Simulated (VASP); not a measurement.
A run of VASP 6.6.1 is set up as follows.

The input POSCAR:

```
CdS
1.0
    4.2308679673      0.0000000000      0.0000000000
   -2.1154339836      3.6640391397      0.0000000000
    0.0000000000      0.0000000000     28.0000000000
Cd S
1 1
Direct
    0.3333333333      0.6666666667      0.5001013074
    0.6666666667      0.3333333333      0.4998986926
```

Contents of INCAR.step1:

```
SYSTEM = CdS
ALGO = Normal
DIPOL = 0.5 0.5 0.500
EDIFF = 1E-6
ENCUT = 400
GGA = PE
GGA_COMPAT = .FALSE.
IDIPOL = 3
ISIF = 2
ISMEAR = 0
IVDW = 12
LASPH = .TRUE.
LCHARG = .TRUE.
LDIPOL = .TRUE.
LORBIT = 11
LREAL = .FALSE.
LWAVE = .FALSE.
NBANDS = 16
NEDOS = 2001
NELM = 120
NELMDL = -8
PREC = Accurate
SIGMA = 0.02
```

File KPOINTS.step1:

```
k-points
0
G
  9 9 1
  0 0 0
```

Contents of INCAR.step2:

```
SYSTEM = CdS
ALGO = Normal
DIPOL = 0.5 0.5 0.500
EDIFF = 1E-6
ENCUT = 400
GGA = PE
GGA_COMPAT = .FALSE.
ICHARG = 11
IDIPOL = 3
ISIF = 2
ISMEAR = -5
IVDW = 12
LASPH = .TRUE.
LCHARG = .FALSE.
LDIPOL = .TRUE.
LORBIT = 10
LREAL = .FALSE.
LWAVE = .FALSE.
NBANDS = 16
NEDOS = 2001
NELM = 120
NELMDL = -8
PREC = Accurate
SIGMA = 0.02
```

KPOINTS.step2

```
k-points
0
G
  14 14 1
  0 0 0
```

Potentials or basis: VASP PAW PBE potentials, release 64 (Cd, S).

Launch:

```bash
$ cat potpaw_PBE.64/Cd/POTCAR potpaw_PBE.64/S/POTCAR > POTCAR
$ cp INCAR.step1 INCAR
$ cp KPOINTS.step1 KPOINTS
$ mpirun -np 1 vasp_std > vasp.out
$ cp INCAR.step2 INCAR
$ cp KPOINTS.step2 KPOINTS
$ mpirun -np 1 vasp_std > vasp.out
```

(1) What does it give for the dispersion energy per atom?

Results:

(1) -0.131 eV.

Run time: the VASP run behind this (2 atoms in its input) took 2.9 min of wall time on one MPI rank of Intel Xeon 8481C. The host was shared with other jobs, which can slow a run.
